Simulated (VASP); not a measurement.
Input of a VASP 6.6.1 run:

INCAR

```
SYSTEM = Co
ALGO = Normal
EDIFF = 1E-7
ENCUT = 520
GGA = PS
ISIF = 2
ISMEAR = -1
LASPH = .TRUE.
LCHARG = .FALSE.
LREAL = .FALSE.
LWAVE = .FALSE.
NBANDS = 20
NELM = 100
PREC = Accurate
SIGMA = 0.1
```

The input KPOINTS:

```
k-points
0
G
  12 12 17
  0 0 0
```

The input POSCAR:

```
Co
1.0
    3.8548903590      0.0000000000      0.0000000000
   -1.9274451795      3.3384329797      0.0000000000
    0.0000000000      0.0000000000      2.3611187515
Co
3
Direct
    0.0000000000      1.0000000000      0.0000000000
    0.3333333333      0.6666666667      0.5000000000
    0.6666666667      0.3333333333      0.5000000000
```

Potentials or basis: VASP PAW PBE potentials, release 64 (Co).

Launch:

```console
$ cat potpaw_PBE.64/Co/POTCAR > POTCAR
$ mpirun -np 1 vasp_std > vasp.out
```

(1) Predict the band gap on the k mesh.

(2) What does it give for the pressure?

Results:

(1) zero (an odd number of electrons rules out a gap without spin polarisation).

(2) -1.0 GPa.

Caveat: the PAW data sets were made with another functional, which shifts forces and pressure a little; the run has no spin polarisation.

The PBEsol single point behind this (3 atoms in its input) took 71 s of wall time on one MPI rank of Intel Xeon 6975P-C (Granite Rapids). The host was shared with other jobs, which can slow a run.
